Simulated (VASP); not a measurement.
SiGe2: single point with PBE

The system is SiGe2.

```
Si Ge
1.0
     5.36918    0.00000    0.00000
     0.00000    5.36918    0.00000
     0.00000    0.00000    5.36918
Si Ge
2 4
Direct
  0.00000 0.00000 0.00000
  0.50000 0.50000 0.50000
  0.75000 0.75000 0.75000
  0.25000 0.25000 0.75000
  0.25000 0.75000 0.25000
  0.75000 0.25000 0.25000
```

The cell was generated, and may not be a known phase.

```
Program                : VASP 6.6.1
Task                   : single point
Functional             : PBE
Potentials or basis    : VASP PAW PBE potentials, release 64 (Si, Ge_d)
Cutoff                 : 500 eV
k mesh                 : 4 × 4 × 4
Occupations            : gaussian, width 0.2 eV
Spin                   : no spin polarisation
Dipole correction      : no
Further INCAR settings : ALGO = Normal; EDIFF = 1e-06; NBANDS = 41
```

```yaml
Pressure: 0.0 GPa
Band_gap_on_the_k_mesh: zero (bands 32 and 33 overlap by 1.03 eV)
```

Levels at points of the mesh, in eV from the Fermi level:
| k point | band 29 | band 30 | band 31 | band 32 | band 33 | band 34 | band 35 | band 36 |
| --- | --- | --- | --- | --- | --- | --- | --- | --- |
| (0.00, 0.00, 0.00) | -2.57 | -2.57 | -1.91 | 1.01 | 1.01 | 1.01 | 1.40 | 1.40 |
| (0.50, 0.00, 0.00) | -1.37 | -1.37 | -0.54 | -0.54 | 0.25 | 0.25 | 0.67 | 0.67 |
| (0.50, 0.50, 0.00) | -1.93 | -1.93 | -1.79 | -1.79 | 1.17 | 1.17 | 2.00 | 2.00 |
| (0.50, 0.50, 0.50) | -0.55 | -0.55 | -0.55 | -0.45 | 1.76 | 1.76 | 2.36 | 2.36 |

Wall time 32 s on 1 thread of Intel Xeon 8481C (shared host), peak memory 0.25 GiB.
